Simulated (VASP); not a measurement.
Write the native input for VASP 6.6.1 that does the following.

```yaml
Task: single point
Functional: PBE
Potentials_or_basis: VASP PAW PBE potentials, release 64 (Ge_d, Mo_sv, Li_sv)
Cutoff: 520 eV
k_mesh: 8 × 8 × 8
Occupations: fermi-dirac, width 0.1 eV
Spin: no spin polarisation
Dipole_correction: no
Further_INCAR_settings: ALGO = Normal; EDIFF = 1e-06; NBANDS = 36
```

The structure of Li4Ge2Mo lies in POSCAR:

```
Li4Ge2Mo
1.0
    4.6282690000      0.0000000000      0.0000000000
   -2.3141350000      4.0082060000      0.0000000000
   -2.3141350000      1.3360690000      6.3365360000
Ge Mo Li
2 1 4
Direct
    0.4069500000      0.5930500000      0.2208500000
    0.2664500000      0.7335500000      0.7993500000
    0.1244000000      0.8756000000      0.3732000000
    0.8360000000      0.1640000000      0.5080000000
    0.7006000000      0.2994000000      0.1018000000
    0.9967000000      0.0033000000      0.9901000000
    0.5410000000      0.4590000000      0.6230000000
```

These files were run (other wordings do the same):

INCAR

```
SYSTEM = Li4Ge2Mo
ALGO = Normal
EDIFF = 1E-6
ENCUT = 520
GGA = PE
ISIF = 2
ISMEAR = -1
LASPH = .True.
LCHARG = .True.
LELF = .True.
LREAL = .False.
LVHAR = .True.
LWAVE = .False.
NBANDS = 36
NELM = 80
PREC = Accurate
SIGMA = 0.1
```

KPOINTS

```
k-points
0
Gamma
  8 8 8
  0 0 0
```

Potentials or basis: VASP PAW PBE potentials, release 64 (Ge_d, Mo_sv, Li_sv).

Command:

```console
$ cat potpaw_PBE.64/Ge_d/POTCAR potpaw_PBE.64/Mo_sv/POTCAR potpaw_PBE.64/Li_sv/POTCAR > POTCAR
$ mpirun -np 1 vasp_std > vasp.out
```

It gave:

```yaml
Largest_force: 1.561 eV/Å
Band_gap_on_the_k_mesh: zero (bands 27 and 28 overlap by 1.12 eV)
```

Caveat: forces of over 1 eV/Å act on the atoms, so gaps and moduli don't describe the material at rest.

Wall time 4 min on 1 thread of Intel(R) Xeon(R) Processor (Emerald Rapids) (shared host), peak memory 0.41 GiB.
